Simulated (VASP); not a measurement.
Input of a VASP 6.6.1 run:

Contents of INCAR:

```
SYSTEM = CoSi2
  PREC = Accurate
  ENCUT = 520
  EDIFF = 1E-7
  ISMEAR = 0
  SIGMA = 0.1
  LREAL = .False.
  LASPH = .True.
  NELM = 100
  ALGO = Normal
  ISIF = 2
  LWAVE = .False.
  LCHARG = .True.
  GGA = PS
  LELF = .True.
  LVHAR = .True.
  NBANDS = 16
```

The input KPOINTS:

```
Automatic mesh
0
Gamma
  14 14 14
  0 0 0
```

File POSCAR:

```
CoSi2
1.0
    0.0000000000      2.6020142701      2.6020142701
    2.6020142701      0.0000000000      2.6020142701
    2.6020142701      2.6020142701      0.0000000000
Co Si
1 2
Direct
    0.0000000000      0.0000000000      0.0000000000
    0.2500000000      0.2500000000      0.2500000000
    0.7500000000      0.7500000000      0.7500000000
```

Potentials or basis: VASP PAW PBE potentials, release 64 (Co, Si).

Command:

```sh
$ cat potpaw_PBE.64/Co/POTCAR potpaw_PBE.64/Si/POTCAR > POTCAR
$ mpirun -np 1 vasp_std > vasp.out
```

Q: What does it give for the band gap on the k mesh?

A: Zero (an odd number of electrons rules out a gap without spin polarisation).

Q: What does it give for the pressure?

A: 14.0 GPa.

Caveat: the cell stands under pressure; the PAW data sets were made with another functional, which shifts forces and pressure a little; the run has no spin polarisation. Spin polarisation is off, so any magnetic state and its effect on volume and gap are missing.

Time and hardware: the PBEsol single point behind this (3 atoms in its input) took 43 s of wall time on one MPI rank of AMD EPYC 9R14 (Zen 4). The host was shared with other jobs, which can slow a run.
